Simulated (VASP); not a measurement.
# Ba8LiTi8O24 (a cell with a defect) in VASP: further runs, part 2 of 2

VASP 6.6.1.

### Step 3. Single point, PBE

INCAR

```
SYSTEM = Ba8LiTi8O24
ALGO = Normal ; EDIFF = 1E-6
ENCUT = 650 ; GGA = PE
GGA_COMPAT = .False. ; ISIF = 2
ISMEAR = -1 ; KPAR = 2
LASPH = .True. ; LCHARG = .False.
LREAL = Auto ; LWAVE = .False.
NBANDS = 188 ; NCORE = 2
NELECT = 322.0 ; NELM = 120
PREC = Accurate ; SIGMA = 0.05
```

KPOINTS

```
k-points
0
Gamma
  2 2 2
  0 0 0
```

POSCAR

```
Ba8LiTi8O24
1.0
    7.9400000000      0.0000000000      0.0000000000
    0.0000000000      7.9400000000      0.0000000000
    0.0000000000      0.0000000000      7.9400000000
Ba Ti O Li
8 8 24 1
Direct
    0.0022040302      0.0206171285      0.0239798489
    0.0280982368     -0.0377204030      0.5479093199
    0.0122040302      0.4671284635     -0.0054659950
   -0.0345465995      0.4738413098      0.4975440806
    0.4770151134     -0.0297732997      0.0097481108
    0.4791435768     -0.0558564232      0.5244710327
    0.4887279597      0.4792191436      0.0090050378
    0.5236397985      0.4794836272      0.5224559194
    0.2747732997      0.2050755668      0.2528589421
    0.2351259446      0.2275314861      0.7415869018
    0.2252770781      0.7134886650      0.2314105793
    0.2397732997      0.7398110831      0.7516498741
    0.7704911839      0.2299748111      0.2572795970
    0.7328841310      0.2458438287      0.7789168766
    0.7403022670      0.7394206549      0.2340050378
    0.7201763224      0.7648488665      0.7817254408
    0.2066624685      0.2774685139      0.0149370277
   -0.0011209068      0.2167884131      0.2842947103
    0.2682997481     -0.0158816121      0.2958312343
    0.2305289673      0.2217128463      0.5292317380
    0.0011712846      0.2435768262      0.7423425693
    0.2392191436     -0.0191183879      0.7725818640
    0.2376070529      0.7391687657     -0.0169269521
    0.0053652393      0.7269269521      0.2283501259
    0.2346095718      0.4776070529      0.2691183879
    0.2419773300      0.7348236776      0.4762468514
   -0.0326700252      0.7172921914      0.7526700252
    0.2216246851      0.4862090680      0.7564105793
    0.7314735516      0.2173677582      0.0330478589
    0.5020528967      0.2176952141      0.2891435768
    0.7357682620     -0.0240806045      0.2580730479
    0.7522166247      0.2560327456      0.5153274559
    0.4641813602      0.2310075567      0.8066624685
    0.7281738035      0.0019143577      0.7582619647
    0.7603400504      0.7346851385      0.0148110831
    0.4952644836      0.7108942065      0.2360327456
    0.7239672544      0.4560705290      0.2445717884
    0.7650377834      0.7217884131      0.5293828715
    0.4830478589      0.7237783375      0.7718765743
    0.7089294710      0.4920780856      0.8020025189
    0.2642317380      0.4215113350      0.4965491184
```

Potentials or basis: VASP PAW PBE potentials, release 64 (Ba_sv, Ti_sv, O, Li_sv).

The run is started by

```console
$ cat potpaw_PBE.64/Ba_sv/POTCAR potpaw_PBE.64/Ti_sv/POTCAR potpaw_PBE.64/O/POTCAR potpaw_PBE.64/Li_sv/POTCAR > POTCAR
$ mpirun -np 4 vasp_std > vasp.out
```

OUTCAR:

```text
SYSTEM = Ba8LiTi8O24
   EDIFF = 1E-6
   ENCUT = 650
   GGA = PE
   ISIF = 2
   ISMEAR = -1
   LASPH = .True.
   LREAL = Auto
   NELECT = 322.0
   NELM = 120
   PREC = Accurate

 ion  position               nearest neighbor table
   1  0.002  0.021  0.024-  18 2.59  17 2.61  29 2.66  22 2.76  31 2.84  24 2.84  21 2.85  23 2.93
                            35 2.97  19 3.03  34 3.03  13 3.10   9 3.18  27 3.24  10 3.34  14 3.40
   2  0.028  0.962  0.548-  22 2.45  26 2.54  27 2.58  20 2.62  21 2.72  19 2.77  38 2.83  18 2.92
                            34 2.93  12 2.93  10 3.08  24 3.16  32 3.21  31 3.27  16 3.45  11 3.56
   3  0.012  0.467  0.995-  17 2.16  28 2.52  21 2.68  24 2.78  27 2.79  23 2.81  25 2.81  40 2.86
                            35 2.92  29 3.00  37 3.03  18 3.04  11 3.20  10 3.28  14 3.31  13 3.40
   4  0.965  0.474  0.498-  41 2.41  32 2.42  38 2.54  18 2.67  21 2.68  37 2.78  27 2.80  25 2.80
                            28 2.89  20 2.92  24 2.95  26 3.02  13 3.13  40 3.16  14 3.42  15 3.47
   5  0.477  0.970  0.010-  33 2.63  23 2.65  22 2.67  39 2.72  36 2.74  19 2.81  29 2.82  34 2.83
                            31 2.85  35 2.93  30 2.97  16 3.11   9 3.13  17 3.25  15 3.30  12 3.33
   6  0.479  0.944  0.524-  19 2.49  26 2.54  39 2.63  34 2.75  22 2.76  30 2.87  38 2.88  31 2.95
                            36 2.95  20 2.96  12 3.08  16 3.14  33 3.20  32 3.29   9 3.40  10 3.43
   7  0.489  0.479  0.009-  40 2.40  33 2.55  36 2.58  37 2.65  39 2.71  17 2.75  29 2.84  23 2.88
                            25 2.89  28 2.92  35 2.96  30 3.04  14 3.24  11 3.31   9 3.37  15 3.38
   8  0.524  0.479  0.522-  41 2.12  32 2.54  40 2.66  38 2.72  37 2.73  30 2.79  39 2.79  36 2.93
                            28 3.03  33 3.03  26 3.04  25 3.05  20 3.10  14 3.22  16 3.44  13 3.49
   9  0.275  0.205  0.253-  19 1.79  30 1.83  17 2.05  25 2.19  18 2.21  20 2.23  41 2.59   5 3.13
                             1 3.18   7 3.37   6 3.40   3 3.59   2 3.61   8 3.64   4 3.79
  10  0.235  0.228  0.742-  20 1.69  21 1.86  33 1.89  22 1.97  28 2.06  17 2.22  41 2.49   2 3.08
                             3 3.28   1 3.34   6 3.43   4 3.49   8 3.50   5 3.52   7 3.54
  11  0.225  0.713  0.231-  24 1.75  25 1.90  26 1.96  23 1.98  36 2.14  19 2.24   3 3.20   7 3.31
                             5 3.35   1 3.43   4 3.51   2 3.56   6 3.58   8 3.80
  12  0.240  0.740  0.752-  23 1.84  22 1.92  39 1.94  28 2.02  27 2.17  26 2.19   2 2.93   6 3.08
                             5 3.33   3 3.42   7 3.52   8 3.56   1 3.63   4 3.64
  13  0.770  0.230  0.257-  29 1.81  18 1.83  37 1.84  31 2.04  32 2.06  30 2.15   1 3.10   4 3.13
                             3 3.40   8 3.49   7 3.58   5 3.68   2 3.75
[... 268 lines left out ...]
 Free energy of the ion-electron system (eV)
  ---------------------------------------------------
  ext. energy  EPLUGINS =         0.00000000
  ---------------------------------------------------
  free energy    TOTEN  =      -314.71390045 eV

  energy without entropy =     -314.71389910  energy(sigma->0) =     -314.71389977

 E-fermi :   5.4414     XC(G=0): -11.3788

 val. band max:        4.7825113991   @ k =   0.0000   0.0000   0.0000
 cond. band min:       6.0956982427   @ k =   0.0000   0.0000   0.0000
 fundamental gap:      1.3131868436
 Fermi energy:         5.4413533106

 k-point     1 :       0.0000    0.0000    0.0000
  band No.  band energies     occupation
      1     -52.7367      2.00000
      2     -52.6123      2.00000
      3     -52.3659      2.00000
      4     -52.2612      2.00000
      5     -52.2165      2.00000
      6     -52.1526      2.00000
[... 1397 lines left out ...]
    172       7.3892      0.00000
    173       7.4463      0.00000
 [bands above 173 left out]

------------------------ aborting loop because EDIFF is reached ----------------------------------------

  FORCE on cell =-STRESS in cart. coord.  units (eV):
  Direction    XX          YY          ZZ          XY          YZ          ZX
  --------------------------------------------------------------------------------------
  -------------------------------------------------------------------------------------
  Total       56.4268923     44.8783148     46.5315867     -0.3357398      1.9620583      2.5546670
  in kB      180.6072614    143.6433801    148.9350575     -1.0746127      6.2800193      8.1767999
  external PRESSURE =     157.7285664 kB  Pullay stress =       0.0000000 kB

 VOLUME and BASIS-vectors are now :
 -----------------------------------------------------------------------------
  energy-cutoff  :      650.00
  volume of cell :      500.57
      direct lattice vectors                 reciprocal lattice vectors
     7.940000000  0.000000000  0.000000000     0.125944584  0.000000000  0.000000000
     0.000000000  7.940000000  0.000000000     0.000000000  0.125944584  0.000000000
     0.000000000  0.000000000  7.940000000     0.000000000  0.000000000  0.125944584

 POSITION                                       TOTAL-FORCE (eV/Angst)
 -----------------------------------------------------------------------------------
      0.01750      0.16370      0.19040        -0.506757     -2.314900     -0.727498
      0.22310      7.64050      4.35040        -4.432381      0.726736     -3.291120
      0.09690      3.70900      7.89660        -3.935443      3.643993      0.319137
      7.66570      3.76230      3.95050         0.349574      1.760805      0.719043
      3.78750      7.70360      0.07740         0.830469      1.003930      0.817105
      3.80440      7.49650      4.16430         2.436123      1.837448     -1.797605
[... 33 lines left out ...]
      5.62890      3.90710      6.36790         1.479779     -2.295241     -1.603346
      2.09800      3.34680      3.94260        -2.129260      2.076883     -0.464413
 -----------------------------------------------------------------------------------
    total drift:                                0.017860     -0.017974      0.044997

  FREE ENERGIE OF THE ION-ELECTRON SYSTEM (eV)
  ---------------------------------------------------
  free  energy   TOTEN  =      -314.7139004461 eV

  energy  without entropy=     -314.7138990998  energy(sigma->0) =     -314.71389977
```

OSZICAR:

```text
N       E                     dE             d eps       ncg     rms          rms(c)
DAV:   1     0.505653138181E+04    0.50565E+04   -0.17944E+05  3008   0.220E+03
DAV:   2     0.724804236899E+03   -0.43317E+04   -0.41256E+04  3040   0.618E+02
DAV:   3    -0.303420930290E+03   -0.10282E+04   -0.98629E+03  3752   0.255E+02
[... 11 lines left out ...]
DAV:  15    -0.314713874468E+03   -0.29051E-04   -0.88507E-04  4192   0.921E-02    0.513E-02
DAV:  16    -0.314713894762E+03   -0.20294E-04   -0.22972E-04  4256   0.577E-02    0.301E-02
DAV:  17    -0.314713897813E+03   -0.30504E-05   -0.58163E-05  4464   0.258E-02    0.150E-02
DAV:  18    -0.314713899477E+03   -0.16646E-05   -0.10115E-05  3824   0.121E-02    0.652E-03
DAV:  19    -0.314713900446E+03   -0.96901E-06   -0.31401E-06  2416   0.714E-03
   1 F= -.31471390E+03 E0= -.31471390E+03  d E =-.134633E-05
```

It took 19 min on 4 MPI ranks of Oxide Virtual Turin-like, shared host; peak memory 0.66 GiB.

Results:

```yaml
Free_energy: -314.7139 eV
Largest_force: 6.801 eV/Å
```

Forces on the atoms (eV/Å):
```
Ba  -0.507 -2.315 -0.727
Ba  -4.432  0.727 -3.291
Ba  -3.935  3.644  0.319
Ba   0.350  1.761  0.719
Ba   0.830  1.004  0.817
Ba   2.436  1.837 -1.798
Ba  -0.973 -0.257  1.211
Ba   2.489  1.243 -0.739
Ti  -0.862  2.577  0.232
Ti   0.737  1.638  5.236
Ti   2.075 -0.654  2.393
Ti  -1.948 -3.408  0.684
Ti  -1.798 -0.373  2.675
Ti   0.005  0.680 -1.400
Ti  -0.962  0.394  3.179
Ti   3.967 -2.394 -2.677
O    4.143 -5.100  1.754
O    0.318 -0.127 -0.609
O   -1.311 -0.590 -2.658
O    1.506 -0.814 -4.391
O   -2.747 -0.782  1.592
O    0.303 -0.063  0.048
O   -0.077 -0.155  1.676
O   -1.928  0.455  0.539
O    0.459 -0.114  0.354
O    0.239 -1.244  2.458
O    1.600  0.931  1.076
O    1.541  0.385 -2.094
O    0.611 -0.116 -3.387
O   -1.807  0.210 -0.641
O    0.312 -1.446  0.253
O   -1.369 -1.208  2.066
O    2.052 -0.211 -1.777
O    0.018 -0.855  0.768
O   -0.600  0.727 -1.624
O    0.882  0.955  0.591
O    1.240  2.095  0.529
O   -2.229  0.528 -0.723
O    0.024  0.655 -0.567
O    1.480 -2.295 -1.603
Li  -2.129  2.077 -0.464
```

Caveat: the cell carries a net charge on a neutralising background, which shifts energy and pressure; the cell is charged against a uniform background, so pressure and absolute levels hang on convention; the atoms stand as in a frame of molecular dynamics; spin-orbit coupling is left out, which moves the levels of the heavy elements.
